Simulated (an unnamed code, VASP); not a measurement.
## Two plane-wave programs on ZnGe3

Contents of INCAR:

```
SYSTEM = ZnGe3
  ALGO = Normal
  EDIFF = 1E-6
  ENCUT = 520
  GGA = PE
  ISIF = 2
  ISMEAR = 0
  LASPH = .TRUE.
  LCHARG = .TRUE.
  LELF = .TRUE.
  LREAL = .FALSE.
  LVHAR = .TRUE.
  LWAVE = .FALSE.
  NBANDS = 35
  NELM = 100
  PREC = Accurate
  SIGMA = 0.1
```

The input KPOINTS:

```
k-points
0
G
  4 4 4
  0 0 0
```

The input POSCAR:

```
ZnGe3
1.0
    4.2891900000      0.0237800000     -0.0311000000
    0.0237800000      4.2856000000     -0.0045300000
   -0.0311000000     -0.0045300000      4.3099900000
Zn Ge
1 3
Direct
    0.0044300000      0.0009700000      0.0081800000
    0.9925235400      0.4965767349      0.5057811797
    0.4958000000      0.9970100000      0.5061200000
    0.5068700000      0.5053100000      0.0008500000
```

Input for the unnamed code:

```yaml
crystal:
  lattice:
    - [4.28919, 0.02378, -0.0311]
    - [0.02378, 4.2856, -0.00453]
    - [-0.0311, -0.00453, 4.30999]
  atoms:
    - { symbol: Zn, position: [0.00443, 0.00097, 0.00818] }
    - { symbol: Ge, position: [0.9925235399767243, 0.4965767348710325, 0.5057811796784313] }
    - { symbol: Ge, position: [0.4958, 0.99701, 0.50612] }
    - { symbol: Ge, position: [0.50687, 0.50531, 0.00085] }
basis:
  ecutwfc: 540.0
  xc_grid: 2
kpoints:
  mp_grid:
    grid: [4, 4, 4]
scf:
  convergence:
    dr2_threshold: 1.0e-09
  occupations:
    method: gaussian
    width: 0.1
output:
  forces: true
  stress: true
```

Alike in both runs: task single point; functional PBE; k mesh 4 × 4 × 4; occupations gaussian, width 0.1 eV; no spin polarisation.

```csv
,VASP,unnamed code
version,VASP 6.6.1,unnamed code
potentials or method,"VASP PAW PBE potentials, release 64 (Zn, Ge_d), cutoff 520 eV","plane waves, PAW"
valence electrons in the cell,54,54
```

|  | VASP | unnamed code | unnamed code less VASP |
| --- | --- | --- | --- |
| pressure (GPa) | -4.1 | -4.1 | -0.08 |
| traceless stress, the component that is largest in VASP (GPa) | 0.58 | 0.58 | -0.001 |
| rms of the force components (eV/Å) | 0.013 | 0.013 | 0.0000 |

Atom by atom the forces differ by 0.001 eV/Å (rms over components). The unnamed code's warnings: stress scf threshold loose.

The k mesh is coarse, so the values compare programs but aren't converged.
